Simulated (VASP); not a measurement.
Wanted: the native input for a VASP 6.6.1 run.

```yaml
Task: single point
Functional: r2SCAN
Potentials_or_basis: VASP PAW PBE potentials, release 64 (Ta_pv, Tl_d)
Cutoff: 550 eV
k_mesh: 8 × 8 × 8
Occupations: methfessel-paxton, width 0.0343 eV
Spin: no spin polarisation
Dipole_correction: no
Further_INCAR_settings: ALGO = Normal; EDIFF = 1e-06; NBANDS = 19
```

The system is TaTl.

```
Ta Tl
1.0
     0.00000    2.78649    2.78649
     2.78649    0.00000    2.78649
     2.78649    2.78649    0.00000
Ta Tl
1 1
Direct
  0.00000 0.00000 0.00000
  0.50000 0.50000 0.50000
```

The input as run:

POSCAR

```
TaTl
1.0
    0.0000000000      2.7864940000      2.7864940000
    2.7864940000      0.0000000000      2.7864940000
    2.7864940000      2.7864940000      0.0000000000
Ta Tl
1 1
Direct
    0.0000000000      0.0000000000      0.0000000000
    0.5000000000      0.5000000000      0.5000000000
```

INCAR.step1

```
PREC = Accurate
ENCUT = 550
ISMEAR = 1
SIGMA = 0.0343
LREAL = False
LASPH = True
NELM = 120
NBANDS = 19
GGA = PE
ALGO = Normal
EDIFF = 1E-5
LWAVE = True
LCHARG = False
GGA_COMPAT = False
```

INCAR.step2

```
PREC = Accurate
ENCUT = 550
EDIFF = 1E-6
ISMEAR = 1
SIGMA = 0.0343
LREAL = False
LASPH = True
NELM = 120
ALGO = Normal
ISIF = 2
LWAVE = False
LCHARG = True
METAGGA = R2SCAN
LMIXTAU = True
LELF = True
LVHAR = True
NBANDS = 19
ISTART = 1
GGA_COMPAT = False
```

KPOINTS

```
Automatic mesh
0
Gamma
  8 8 8
```

Potentials or basis: VASP PAW PBE potentials, release 64 (Ta_pv, Tl_d).

Run with:

```sh
$ cat potpaw_PBE.64/Ta_pv/POTCAR potpaw_PBE.64/Tl_d/POTCAR > POTCAR
$ cp INCAR.step1 INCAR
$ mpirun -np 1 vasp_std > vasp.out
$ cp INCAR.step2 INCAR
$ mpirun -np 1 vasp_std > vasp.out
```

Results of the run:

The pressure is 5.5 GPa and the band gap on the k mesh is zero (bands 12 and 13 overlap by 1.32 eV).

Caveat: the cell stands under pressure; the PAW data sets were made with another functional, which shifts forces and pressure a little; spin-orbit coupling is left out, which moves the levels of the heavy elements.

Run time: 2.4 min on 1 thread of Intel Xeon 8481C, on a shared host, peak memory 0.18 GiB.
